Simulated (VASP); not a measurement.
# GaAs (F-43m) in VASP: a series of runs

Runs on GaAs. Level: PBEsol. Tasks: single point.

Everything below comes from runs of VASP 6.6.1. Logs are shortened: lines on timing, memory, paths and dates and some standing lists are left out, and cuts for length are marked.

## 1. The cell of the first run

Symmetry: F-43m, No. 216, cubic system. The conventional cell has a = 5.659 Å, b = 5.659 Å, c = 5.659 Å, α = 90.00°, β = 90.00°, γ = 90.00°. Ga (site symmetry -43m) has 4 As at 2.45 Å within 3.2 Å. As (site symmetry -43m) has 4 Ga at 2.45 Å within 3.2 Å.

## 2. Single point, PBEsol

INCAR reads:

```
PREC = Accurate
ENCUT = 500
EDIFF = 1E-6
ISMEAR = 0
SIGMA = 0.02
LREAL = F
LASPH = T
NELM = 120
ALGO = Normal
ISIF = 2
LWAVE = F
LCHARG = T
GGA = PS
LELF = T
LVHAR = T
NBANDS = 16
GGA_COMPAT = F
```

KPOINTS reads:

```
Automatic mesh
0
Gamma
  10 10 10
```

POSCAR reads:

```
GaAs
1.0
    0.0000000000      2.8295183095      2.8295183095
    2.8295183095      0.0000000000      2.8295183095
    2.8295183095      2.8295183095      0.0000000000
Ga As
1 1
Direct
    0.0000000000      0.0000000000      0.0000000000
    0.2500000000      0.2500000000      0.2500000000
```

Potentials or basis: VASP PAW PBE potentials, release 64 (Ga_d, As).

Started as:

```sh
> cat potpaw_PBE.64/Ga_d/POTCAR potpaw_PBE.64/As/POTCAR > POTCAR
> mpirun -np 1 vasp_std > vasp.out
```

OUTCAR:

```text
PREC = Accurate
   ENCUT = 500
   EDIFF = 1E-6
   ISMEAR = 0
   LREAL = F
   LASPH = T
   NELM = 120
   ISIF = 2
   GGA = PS

 ion  position               nearest neighbor table
   1  0.000  0.000  0.000-   2 2.45   2 2.45   2 2.45   2 2.45
   2  0.250  0.250  0.250-   1 2.45   1 2.45   1 2.45   1 2.45

  LATTYP: Found a face centered cubic cell.
 ALAT       =     5.6590366190

  Lattice vectors:

 A1 = (   0.0000000000,   2.8295183095,   2.8295183095)
 A2 = (   2.8295183095,   0.0000000000,   2.8295183095)
 A3 = (   2.8295183095,   2.8295183095,   0.0000000000)

Analysis of symmetry for initial positions (statically):
=====================================================================
 Subroutine PRICEL returns:
 Original cell was already a primitive cell.

 Routine SETGRP: Setting up the symmetry group for a
 face centered cubic supercell.

 Subroutine GETGRP returns: Found 24 space group operations
 (whereof 24 operations were pure point group operations)
 out of a pool of 48 trial point group operations.

The static configuration has the point symmetry T_d .

Analysis of symmetry for dynamics (positions and initial velocities):
=====================================================================
 Subroutine PRICEL returns:
 Original cell was already a primitive cell.

 Routine SETGRP: Setting up the symmetry group for a
 face centered cubic supercell.

 Subroutine GETGRP returns: Found 24 space group operations
 (whereof 24 operations were pure point group operations)
 out of a pool of 48 trial point group operations.

The dynamic configuration has the point symmetry T_d .

 Subroutine INISYM returns: Found 24 space group operations
 (whereof 24 operations are pure point group operations),
 and found     1 'primitive' translations

----------------------------------------------------------------------------------------

                                     Primitive cell

  volume of cell :      45.3072

  direct lattice vectors                    reciprocal lattice vectors
     0.000000000  2.829518310  2.829518310    -0.176708523  0.176708523  0.176708523
     2.829518310  0.000000000  2.829518310     0.176708523 -0.176708523  0.176708523
     2.829518310  2.829518310  0.000000000     0.176708523  0.176708523 -0.176708523

  length of vectors
     4.001543168  4.001543168  4.001543168     0.306068139  0.306068139  0.306068139

  position of ions in fractional coordinates (direct lattice)
     0.000000000  0.000000000  0.000000000
     0.250000000  0.250000000  0.250000000

  ion indices of the primitive-cell ions
   primitive index   ion index
                 1           1
                 2           2

----------------------------------------------------------------------------------------

 KPOINTS: Automatic mesh

Automatic generation of k-mesh.
 Grid dimensions read from file:
 generate k-points for:   10   10   10

 Generating k-lattice:

  Cartesian coordinates                     Fractional coordinates (reciprocal lattice)
    -0.017670852  0.017670852  0.017670852     0.100000000  0.000000000  0.000000000
     0.017670852 -0.017670852  0.017670852     0.000000000  0.100000000  0.000000000
     0.017670852  0.017670852 -0.017670852     0.000000000  0.000000000  0.100000000

  Length of vectors
     0.030606814  0.030606814  0.030606814

  Shift w.r.t. Gamma in fractional coordinates (k-lattice)
     0.000000000  0.000000000  0.000000000

 Subroutine IBZKPT returns following result:
 ===========================================

 Found     47 irreducible k-points:

 Following reciprocal coordinates:
            Coordinates               Weight
  0.000000  0.000000  0.000000      1.000000
  0.100000  0.000000  0.000000      8.000000
  0.200000  0.000000  0.000000      8.000000
  0.300000  0.000000  0.000000      8.000000
  0.400000  0.000000  0.000000      8.000000
  0.500000  0.000000  0.000000      4.000000
[... 16 lines left out ...]
  0.300000  0.300000  0.000000      6.000000
  0.400000  0.300000  0.000000     24.000000
 [... further k-points ...]
   k-points           NKPTS =     47   k-points in BZ     NKDIM =     47   number of bands    NBANDS=     16
   number of dos      NEDOS =    301   number of ions     NIONS =      2
   total plane-waves  NPLWV =  27000
   dimension x,y,z NGX =    30 NGY =   30 NGZ =   30
   dimension x,y,z NGXF=    60 NGYF=   60 NGZF=   60
   ions per type =               1   1
   NGX,Y,Z   is equivalent  to a cutoff of  12.46, 12.46, 12.46 a.u.
   NGXF,Y,Z  is equivalent  to a cutoff of  24.93, 24.93, 24.93 a.u.
 SYSTEM =  unknown system
   PREC   = accura    normal or accurate (medium, high low for compatibility)
   ISTART =      0    job   : 0-new  1-cont  2-samecut
   ICHARG =      2    charge: 1-file 2-atom 10-const
   ISPIN  =      1    spin polarized calculation?
   LNONCOLLINEAR =      F non collinear calculations
   LSORBIT =      F    spin-orbit coupling
   LASPH  =      T    aspherical Exc in radial PAW
   ENCUT  =  500.0 eV  36.75 Ry    6.06 a.u.   7.30  7.30  7.30*2*pi/ulx,y,z
   NELM   =    120;   NELMIN=  2; NELMDL= -5     # of ELM steps
   EDIFF  = 0.1E-05   stopping-criterion for ELM
   LREAL  =      F    real-space projection
   EDIFFG = 0.1E-04   stopping-criterion for IOM
   NSW    =      0    number of steps for IOM
   IBRION =     -1    ionic relax: 0-MD 1-quasi-New 2-CG
   NFREE  =      0    steps in history (QN), initial steepest desc. (CG)
   ISIF   =      2    stress and relaxation
   ISYM   =      2    0-nonsym 1-usesym 2-fastsym
   POTIM  = 0.5000    time-step for ionic-motion
   TEBEG  =    0.0;   TEEND  =   0.0 temperature during run
   PSTRESS=    0.0 pullay stress
   NELECT =      18.0000    total number of electrons
   NUPDOWN=      -1.0000    fix difference up-down
   EMIN   =  10.00;   EMAX   =-10.00  energy-range for DOS
   EFERMI =   0.00;   METHOD = LEGACY
   ISMEAR =     0;   SIGMA  =   0.02  broadening in eV -4-tet -1-fermi 0-gaus
   EFERMI_NEDOS =   21; number of points for ismear=-14 and -15
   IALGO  =     38    algorithm
   IMIX   =      4    mixing-type and parameters
     AMIX     =   0.40;   BMIX     =  1.00
     AMIX_MAG =   1.60;   BMIX_MAG =  1.00
  volume/ion in A,a.u.               =      22.65       152.87
  Fermi-wavevector in a.u.,A,eV,Ry     =   1.203492  2.274270 19.706579  1.448393
  Thomas-Fermi vector in A             =   2.339244
   LORBIT       =      0    0 simple, 1 ext, 2 COOP (PROOUT), +10 PAW based schemes
   GGA     = PS    functional components
   LHFCALC =     F    Hartree Fock is set to
   AEXX    =    0.0000 exact exchange contribution
   IVDW    =     0    specifies the selected vdW correction
   LEPSILON=     F    determine dielectric tensor
   LRPA    =     F    only Hartree local field effects (RPA)
 non-spin polarized calculation
 Gauss-broadening in eV      SIGMA  =   0.02
  energy-cutoff  :      500.00
  volume of cell :       45.31
 maximum number of plane-waves:      1179
 NGX is ok and might be reduce to    30

 number of electron      17.9999993 magnetization

 Free energy of the ion-electron system (eV)
  ---------------------------------------------------
  ext. energy  EPLUGINS =         0.00000000
  ---------------------------------------------------
  free energy    TOTEN  =        -9.09144471 eV

  energy without entropy =       -9.09144471  energy(sigma->0) =       -9.09144471

 E-fermi :   3.8719     XC(G=0):  -9.7604

 val. band max:        3.7773839641   @ k =   0.0000   0.0000   0.0000
 cond. band min:       4.2122676696   @ k =   0.0000   0.0000   0.0000
 fundamental gap:      0.4348837055
 Fermi energy:         3.8718673802

 k-point     1 :       0.0000    0.0000    0.0000
  band No.  band energies     occupation
      1     -10.9916      2.00000
      2     -10.9916      2.00000
      3     -10.9916      2.00000
      4     -10.9122      2.00000
      5     -10.9122      2.00000
      6      -8.9546      2.00000
[... 8 lines left out ...]
     15      13.8799      0.00000
     16      13.8799      0.00000

 k-point     2 :       0.1000    0.0000    0.0000
  band No.  band energies     occupation
      1     -11.0006      2.00000
      2     -10.9892      2.00000
      3     -10.9892      2.00000
      4     -10.9123      2.00000
      5     -10.9123      2.00000
      6      -8.8368      2.00000
[... 8 lines left out ...]
     15      13.1765      0.00000
     16      13.1765      0.00000

 k-point     3 :       0.2000    0.0000    0.0000
  band No.  band energies     occupation
      1     -11.0226      2.00000
      2     -10.9835      2.00000
      3     -10.9835      2.00000
      4     -10.9123      2.00000
      5     -10.9123      2.00000
      6      -8.4986      2.00000
[... 8 lines left out ...]
     15      12.6742      0.00000
     16      12.6742      0.00000

 k-point     4 :       0.3000    0.0000    0.0000
  band No.  band energies     occupation
      1     -11.0472      2.00000
      2     -10.9774      2.00000
      3     -10.9774      2.00000
      4     -10.9112      2.00000
      5     -10.9112      2.00000
      6      -7.9920      2.00000
[... 8 lines left out ...]
     15      13.0499      0.00000
     16      13.0499      0.00000
[... 324 lines left out ...]
 k-point    22 :      -0.2000    0.2000    0.0000
  band No.  band energies     occupation
      1     -11.0540      2.00000
      2     -10.9740      2.00000
      3     -10.9722      2.00000
      4     -10.9152      2.00000
      5     -10.9103      2.00000
      6      -7.8178      2.00000
[... 8 lines left out ...]
     15      14.2625      0.00000
     16      15.0075      0.00000

 k-point    23 :       0.3000    0.3000    0.0000
  band No.  band energies     occupation
      1     -11.0718      2.00000
      2     -10.9599      2.00000
      3     -10.9599      2.00000
      4     -10.9281      2.00000
      5     -10.9038      2.00000
      6      -7.6567      2.00000
[... 8 lines left out ...]
     15      15.3160      0.00000
     16      16.0801      0.00000

 k-point    24 :       0.4000    0.3000    0.0000
  band No.  band energies     occupation
      1     -11.0841      2.00000
      2     -10.9554      2.00000
      3     -10.9539      2.00000
      4     -10.9301      2.00000
      5     -10.9026      2.00000
      6      -7.2164      2.00000
[... 8 lines left out ...]
     15      16.0147      0.00000
     16      16.4817      0.00000

 [... further k-points ...]

------------------------ aborting loop because EDIFF is reached ----------------------------------------

  FORCE on cell =-STRESS in cart. coord.  units (eV):
  Direction    XX          YY          ZZ          XY          YZ          ZX
  --------------------------------------------------------------------------------------
  -------------------------------------------------------------------------------------
  Total        0.0428943      0.0428943      0.0428943     -0.0000000      0.0000000      0.0000000
  in kB        1.5168506      1.5168506      1.5168506     -0.0000000      0.0000000      0.0000000
  external PRESSURE =       1.5168506 kB  Pullay stress =       0.0000000 kB

 VOLUME and BASIS-vectors are now :
 -----------------------------------------------------------------------------
  energy-cutoff  :      500.00
  volume of cell :       45.31
      direct lattice vectors                 reciprocal lattice vectors
     0.000000000  2.829518310  2.829518310    -0.176708523  0.176708523  0.176708523
     2.829518310  0.000000000  2.829518310     0.176708523 -0.176708523  0.176708523
     2.829518310  2.829518310  0.000000000     0.176708523  0.176708523 -0.176708523

 POSITION                                       TOTAL-FORCE (eV/Angst)
 -----------------------------------------------------------------------------------
      0.00000      0.00000      0.00000         0.000000     -0.000000      0.000000
      1.41476      1.41476      1.41476        -0.000000      0.000000     -0.000000
 -----------------------------------------------------------------------------------
    total drift:                               -0.000000     -0.000000      0.000000

  FREE ENERGIE OF THE ION-ELECTRON SYSTEM (eV)
  ---------------------------------------------------
  free  energy   TOTEN  =        -9.0914447135 eV

  energy  without entropy=       -9.0914447135  energy(sigma->0) =       -9.09144471
```

It took 64 s on 1 thread of Intel Xeon 8259CL, shared host; peak memory 0.19 GiB.

What came out:

* Free energy: -9.0914 eV
* Pressure: 0.2 GPa
* Band gap on the k mesh: 0.43 eV

Caveat: semilocal functionals underestimate gaps, and a narrow one can read as zero; the PAW data sets were made with another functional, which shifts forces and pressure a little.

## 3. Single point, PBEsol

INCAR reads:

```
SYSTEM = GaAs
  PREC = Accurate
  ENCUT = 500
  EDIFF = 1E-6
  ISMEAR = 0
  SIGMA = 0.01
  LREAL = .FALSE.
  LASPH = .TRUE.
  NELM = 120
  ALGO = Normal
  ISIF = 2
  LWAVE = .FALSE.
  LCHARG = .FALSE.
  GGA = PS
  NBANDS = 16
  GGA_COMPAT = .FALSE.
```

KPOINTS reads:

```
regular mesh
0
G
  10 10 10
  0 0 0
```

POSCAR is that of step 2.

Potentials or basis: VASP PAW PBE potentials, release 64 (Ga_d, As).

Started as:

```sh
> cat potpaw_PBE.64/Ga_d/POTCAR potpaw_PBE.64/As/POTCAR > POTCAR
> mpirun -np 1 vasp_std > vasp.out
```

It took 66 s on 1 thread of Intel Xeon 8259CL, shared host; peak memory 0.18 GiB.

The run converged. Its results:

| Item | Value |
| --- | --- |
| Free energy | -9.0914 eV |
| Pressure | 0.2 GPa |
| Band gap on the k mesh | 0.43 eV |

Levels at points of the mesh, in eV from the valence-band top:
| k point | band 6 | band 7 | band 8 | band 9 | band 10 | band 11 | band 12 | band 13 |
| --- | --- | --- | --- | --- | --- | --- | --- | --- |
| (0.00, 0.00, 0.00) | -12.73 | 0.00 | 0.00 | 0.00 | 0.43 | 3.69 | 3.69 | 3.69 |
| (0.50, 0.00, 0.00) | -10.96 | -6.67 | -1.14 | -1.14 | 0.92 | 4.58 | 4.58 | 7.58 |
| (0.50, 0.50, 0.00) | -10.22 | -6.84 | -2.69 | -2.69 | 1.36 | 1.57 | 10.11 | 10.11 |

Caveat: semilocal functionals underestimate gaps, and a narrow one can read as zero; the PAW data sets were made with another functional, which shifts forces and pressure a little. A k mesh can miss the band edges.
